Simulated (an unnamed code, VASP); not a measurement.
Two plane-wave programs on ZrC

Contents of INCAR:

```
PREC = Accurate
ENCUT = 600
EDIFF = 1E-7
ISMEAR = 0
SIGMA = 0.1
LREAL = False
LASPH = True
NELM = 100
ALGO = Normal
ISIF = 3
LWAVE = False
LCHARG = False
GGA = PE
IBRION = 2
NSW = 90
EDIFFG = -0.04
```

File KPOINTS:

```
Automatic mesh
0
Gamma
  4 4 4
```

Contents of POSCAR:

```
ZrC
1.0
    3.8379877800      0.0000000000      0.0000000000
    0.0000000000      4.8624762400      0.0000000000
    0.0000000000      0.0000000000      3.7426808900
Zr C
2 2
Direct
    0.0000000000      0.0000000000      0.1626500800
    0.5000000000      0.5000000000      0.8373499200
    0.0000000000      0.0000000000      0.6602106200
    0.5000000000      0.5000000000      0.3397893800
```

Input for the unnamed code:

```yaml
crystal:
  lattice:
    - [3.83798778, 0.0, 0.0]
    - [0.0, 4.86247624, 0.0]
    - [0.0, 0.0, 3.74268089]
  atoms:
    - { symbol: Zr, position: [0.0, 0.0, 0.16265008] }
    - { symbol: Zr, position: [0.5, 0.5, 0.83734992] }
    - { symbol: C, position: [0.0, 0.0, 0.66021062] }
    - { symbol: C, position: [0.5, 0.5, 0.33978938] }
basis:
  ecutwfc: 420
kpoints:
  mp_grid: { grid: [4, 4, 4] }
hamiltonian:
  xc: pbe
scf:
  occupations: { method: gaussian, width: 0.1 }
  lower_state_search: "off"
output:
  forces: true
  stress: true
  eigenvalues: true
relax:
  adjacent_minimum: "off"
  f_tol: 0.04
  max_steps: 70
  cell: { stress_tol: 0.4 }
```

Alike in both runs: task relaxation of cell and atoms; functional PBE; k mesh 4 × 4 × 4; occupations gaussian, width 0.1 eV; no spin polarisation.

```csv
,VASP,unnamed code
version,VASP 6.6.1,unnamed code
potentials or method,"VASP PAW PBE potentials, release 64 (Zr_sv, C), cutoff 600 eV","scalar-relativistic, plane waves, PAW"
valence electrons in the cell,32,32
```

|  | VASP | unnamed code | unnamed code less VASP |
| --- | --- | --- | --- |
| gap on the k mesh at the Fermi level, each at its own relaxed structure (eV) | none | none | - |
| relaxed volume (Å³/atom) | 13.04 | 13.01 | -0.028 |
| relaxed length of the cell vector where the two differ most in proportion (Å) | 3.335 | 3.331 | -0.0040 |

A gap of «none» marks a metal or a gap that the smearing closes.

The k mesh is coarse, so the values compare programs but aren't converged. Noted on VASP's run: the volume moved by over 15 %.

Time and hardware:

|  | unnamed code | VASP |
| --- | --- | --- |
| wall time | 18 s | not given |
| run on | 1 thread | 1 core |
| processor | Intel Xeon 6975P-C (Granite Rapids) | Intel Xeon 8259CL |
| launch command | `dft run input.yaml --threads 1 --pin off --max-ram 2560MiB --backend cpu --events-out ev --progress --plain --runs-dir out` | `mpirun -np 1 vasp_std > vasp.out` |

Each run was timed once on a host shared with other jobs, which can slow it. The unnamed code's time covers its whole relaxation, of 13 steps. The unnamed code was a development build.
